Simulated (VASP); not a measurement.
# Zn (P6_3/mmc) in VASP: further runs

Zn is run at these levels: PBE; tasks: single point.

All numbers are computed with VASP 6.6.1; they aren't measurements. Logs are shortened: lines on timing, memory, paths and dates and some standing lists are left out, and cuts for length are marked.

## Step 1: The cell of the first run

It takes space group P6_3/mmc (No. 194, hexagonal). Conventional cell: a = 2.705 Å, b = 2.705 Å, c = 4.947 Å, α = 90.00°, β = 90.00°, γ = 120.00°. Within 3.6 Å of Zn (site symmetry -6m2) lie 12 Zn at 2.70 to 2.93 Å.

## Step 2: Single point, PBE (strain +0.0150 x Voigt [1, 1, 0, 0, 0, 0])

Input file INCAR:

```
SYSTEM = Zn
PREC = Accurate ; ENCUT = 520
EDIFF = 1E-6 ; ISMEAR = 0
SIGMA = 0.15 ; LREAL = .FALSE.
LASPH = .TRUE. ; NELM = 100
ALGO = Fast ; ISIF = 2
LWAVE = .FALSE. ; LCHARG = .FALSE.
GGA = PE ; NBANDS = 19
```

Input file KPOINTS:

```
regular mesh
0
G
  24 24 10
  0 0 0
```

Input file POSCAR:

```
Zn
1.0
    2.7047700240      0.0000000000      0.0000000000
   -1.3523850120      2.3423995522      0.0000000000
    0.0000000000      0.0000000000      4.9467000000
Zn
2
Direct
    0.3333333333      0.6666666667      0.2500000000
    0.6666666667      0.3333333333      0.7500000000
```

Potentials or basis: VASP PAW PBE potentials, release 64 (Zn).

On the command line:

```sh
$ cat potpaw_PBE.64/Zn/POTCAR > POTCAR
$ mpirun -np 1 vasp_std > vasp.out
```

OUTCAR:

```text
SYSTEM = Zn
   PREC = Accurate
   ENCUT = 520
   EDIFF = 1E-6
   ISMEAR = 0
   LREAL = .FALSE.
   LASPH = .TRUE.
   NELM = 100
   ISIF = 2
   GGA = PE

 ion  position               nearest neighbor table
   1  0.333  0.667  0.250-   2 2.93   2 2.93   2 2.93   2 2.93   2 2.93   2 2.93
   2  0.667  0.333  0.750-   1 2.93   1 2.93   1 2.93   1 2.93   1 2.93   1 2.93

  LATTYP: Found a hexagonal cell.
 ALAT       =     2.7047700240
 C/A-ratio  =     1.8288800734

  Lattice vectors:

 A1 = (   2.7047700240,   0.0000000000,   0.0000000000)
 A2 = (  -1.3523850120,   2.3423995522,   0.0000000000)
 A3 = (   0.0000000000,   0.0000000000,   4.9467000000)

Analysis of symmetry for initial positions (statically):
=====================================================================
 Subroutine PRICEL returns:
 Original cell was already a primitive cell.

 Routine SETGRP: Setting up the symmetry group for a
 hexagonal supercell.

 Subroutine GETGRP returns: Found 24 space group operations
 (whereof 12 operations were pure point group operations)
 out of a pool of 24 trial point group operations.

The static configuration has the point symmetry D_3d.
 The point group associated with its full space group is D_6h.

Analysis of symmetry for dynamics (positions and initial velocities):
=====================================================================
 Subroutine PRICEL returns:
 Original cell was already a primitive cell.

 Routine SETGRP: Setting up the symmetry group for a
 hexagonal supercell.

 Subroutine GETGRP returns: Found 24 space group operations
 (whereof 12 operations were pure point group operations)
 out of a pool of 24 trial point group operations.

The dynamic configuration has the point symmetry D_3d.
 The point group associated with its full space group is D_6h.

 Subroutine INISYM returns: Found 24 space group operations
 (whereof 12 operations are pure point group operations),
 and found     1 'primitive' translations

----------------------------------------------------------------------------------------

                                     Primitive cell

  volume of cell :      31.3406

  direct lattice vectors                    reciprocal lattice vectors
     2.704770024  0.000000000  0.000000000     0.369717200  0.213456325  0.000000000
    -1.352385012  2.342399552  0.000000000     0.000000000  0.426912650  0.000000000
     0.000000000  0.000000000  4.946700000     0.000000000  0.000000000  0.202154972

  length of vectors
[... 75 lines left out ...]
   ICHARG =      2    charge: 1-file 2-atom 10-const
   ISPIN  =      1    spin polarized calculation?
   LNONCOLLINEAR =      F non collinear calculations
   LSORBIT =      F    spin-orbit coupling
   LASPH  =      T    aspherical Exc in radial PAW
   ENCUT  =  520.0 eV  38.22 Ry    6.18 a.u.   5.03  5.03  9.20*2*pi/ulx,y,z
   NELM   =    100;   NELMIN=  2; NELMDL= -5     # of ELM steps
   EDIFF  = 0.1E-05   stopping-criterion for ELM
   LREAL  =      F    real-space projection
   EDIFFG = 0.1E-04   stopping-criterion for IOM
   NSW    =      0    number of steps for IOM
   IBRION =     -1    ionic relax: 0-MD 1-quasi-New 2-CG
   NFREE  =      0    steps in history (QN), initial steepest desc. (CG)
   ISIF   =      2    stress and relaxation
   ISYM   =      2    0-nonsym 1-usesym 2-fastsym
   POTIM  = 0.5000    time-step for ionic-motion
   TEBEG  =    0.0;   TEEND  =   0.0 temperature during run
   PSTRESS=    0.0 pullay stress
   NELECT =      24.0000    total number of electrons
   NUPDOWN=      -1.0000    fix difference up-down
   EMIN   =  10.00;   EMAX   =-10.00  energy-range for DOS
   EFERMI =   0.00;   METHOD = LEGACY
   ISMEAR =     0;   SIGMA  =   0.15  broadening in eV -4-tet -1-fermi 0-gaus
   EFERMI_NEDOS =   21; number of points for ismear=-14 and -15
   IALGO  =     68    algorithm
   IMIX   =      4    mixing-type and parameters
     AMIX     =   0.40;   BMIX     =  1.00
     AMIX_MAG =   1.60;   BMIX_MAG =  1.00
  volume/ion in A,a.u.               =      15.67       105.75
  Fermi-wavevector in a.u.,A,eV,Ry     =   1.497762  2.830361 30.521847  2.243292
  Thomas-Fermi vector in A             =   2.609609
   LORBIT       =      0    0 simple, 1 ext, 2 COOP (PROOUT), +10 PAW based schemes
   GGA     = PE    functional components
   LHFCALC =     F    Hartree Fock is set to
   AEXX    =    0.0000 exact exchange contribution
   IVDW    =     0    specifies the selected vdW correction
   LEPSILON=     F    determine dielectric tensor
   LRPA    =     F    only Hartree local field effects (RPA)
 non-spin polarized calculation
 RMM-DIIS sequential band-by-band and
 Gauss-broadening in eV      SIGMA  =   0.15
  energy-cutoff  :      520.00
  volume of cell :       31.34
 maximum number of plane-waves:       864
 NGX is ok and might be reduce to    20

 number of electron      23.9999993 magnetization

 Free energy of the ion-electron system (eV)
  ---------------------------------------------------
  ext. energy  EPLUGINS =         0.00000000
  ---------------------------------------------------
  free energy    TOTEN  =        -2.20539204 eV

  energy without entropy =       -2.19983151  energy(sigma->0) =       -2.20261177

 E-fermi :   2.9508     XC(G=0): -11.4001

 val. band max:        2.9443905809   @ k =   0.3333   0.2917   0.1000
 cond. band min:       2.9552313300   @ k =   0.3750   0.0833   0.0000
 fundamental gap:      0.0108407491
 Fermi energy:         2.9508386243

 k-point     1 :       0.0000    0.0000    0.0000
  band No.  band energies     occupation
      1      -7.2588      2.00000
      2      -5.5397      2.00000
      3      -4.8970      2.00000
      4      -4.6962      2.00000
      5      -4.6962      2.00000
      6      -4.6459      2.00000
[... 505 lines left out ...]
      6      -4.5542      2.00000
[... 11 lines left out ...]
     18      17.3539      0.00000
     19      17.4600      0.00000

 [... further k-points ...]
[... 5 lines left out ...]
  --------------------------------------------------------------------------------------
  -------------------------------------------------------------------------------------
  Total       -0.6187762     -0.6187762     -0.0990517      0.0000000      0.0000000      0.0000000
  in kB      -31.6327766    -31.6327766     -5.0636708      0.0000000      0.0000000      0.0000000
  external PRESSURE =     -22.7764080 kB  Pullay stress =       0.0000000 kB

 VOLUME and BASIS-vectors are now :
 -----------------------------------------------------------------------------
  energy-cutoff  :      520.00
  volume of cell :       31.34
      direct lattice vectors                 reciprocal lattice vectors
     2.704770024  0.000000000  0.000000000     0.369717200  0.213456325  0.000000000
    -1.352385012  2.342399552  0.000000000     0.000000000  0.426912650  0.000000000
     0.000000000  0.000000000  4.946700000     0.000000000  0.000000000  0.202154972

 POSITION                                       TOTAL-FORCE (eV/Angst)
 -----------------------------------------------------------------------------------
     -0.00000      1.56160      1.23667        -0.000000      0.000000      0.000000
      1.35239      0.78080      3.71002         0.000000     -0.000000      0.000000
 -----------------------------------------------------------------------------------
    total drift:                                0.000000     -0.000000      0.000000

  FREE ENERGIE OF THE ION-ELECTRON SYSTEM (eV)
  ---------------------------------------------------
  free  energy   TOTEN  =        -2.2053920410 eV

  energy  without entropy=       -2.1998315062  energy(sigma->0) =       -2.20261177
```

OSZICAR:

```text
N       E                     dE             d eps       ncg     rms          rms(c)
DAV:   1     0.113839588803E+03    0.11384E+03   -0.12361E+04 14364   0.197E+03
DAV:   2     0.285182874664E+01   -0.11099E+03   -0.10751E+03 14010   0.296E+02
DAV:   3    -0.236543546151E+01   -0.52173E+01   -0.51955E+01 15683   0.701E+01
DAV:   4    -0.239775410113E+01   -0.32319E-01   -0.32310E-01 15237   0.571E+00
DAV:   5    -0.239779727296E+01   -0.43172E-04   -0.43172E-04 15210   0.189E-01    0.369E+00
RMM:   6    -0.221695553875E+01    0.18084E+00   -0.69385E-01 15912   0.989E+00    0.291E+00
RMM:   7    -0.220987936384E+01    0.70762E-02   -0.19587E-02 16527   0.198E+00    0.146E+00
RMM:   8    -0.220542239017E+01    0.44570E-02   -0.53408E-03 15471   0.658E-01    0.108E-01
RMM:   9    -0.220543269816E+01   -0.10308E-04   -0.16214E-03 16927   0.573E-01    0.976E-02
RMM:  10    -0.220538982258E+01    0.42876E-04   -0.24293E-04 16687   0.170E-01    0.737E-03
RMM:  11    -0.220539190048E+01   -0.20779E-05   -0.17004E-05 16406   0.484E-02    0.309E-03
RMM:  12    -0.220539204103E+01   -0.14055E-06   -0.73626E-07  9869   0.100E-02
   1 F= -.22053920E+01 E0= -.22026118E+01  d E =-.556053E-02
```

stdout:

```text
POSCAR found type information on POSCAR Zn
 POSCAR found :  1 types and       2 ions
 scaLAPACK will be used
 LDA part: xc-table for (Slater+PW92), standard interpolation
 POSCAR, INCAR and KPOINTS ok, starting setup
 FFT: planning ... GRIDC
 FFT: planning ... GRID_SOFT
 FFT: planning ... GRID
 WAVECAR not read
 entering main loop
WARNING in EDDRMM: call to ZHEGV failed, returncode =   8  4     17
WARNING in EDDRMM: call to ZHEGV failed, returncode =   8  4     15
WARNING in EDDRMM: call to ZHEGV failed, returncode =   8  4     17
WARNING in EDDRMM: call to ZHEGV failed, returncode =   8  4     18
WARNING in EDDRMM: call to ZHEGV failed, returncode =   6  3     18
```

Run time: 4.2 min. Hardware: 1 thread of Intel Xeon 8259CL, shared host; peak memory 0.28 GiB.

What came out:

```
Free energy            : -2.2054 eV
Pressure               : -2.3 GPa
Band gap on the k mesh : zero (bands 12 and 13 overlap by 4.24 eV)
```

Caveat: the cell differs from its parent crystal (strain +0.0150 x Voigt [1, 1, 0, 0, 0, 0]).

[end of part 1 of 3]

The gap in the log of VASP goes by the Fermi energy; the results here count the filled bands.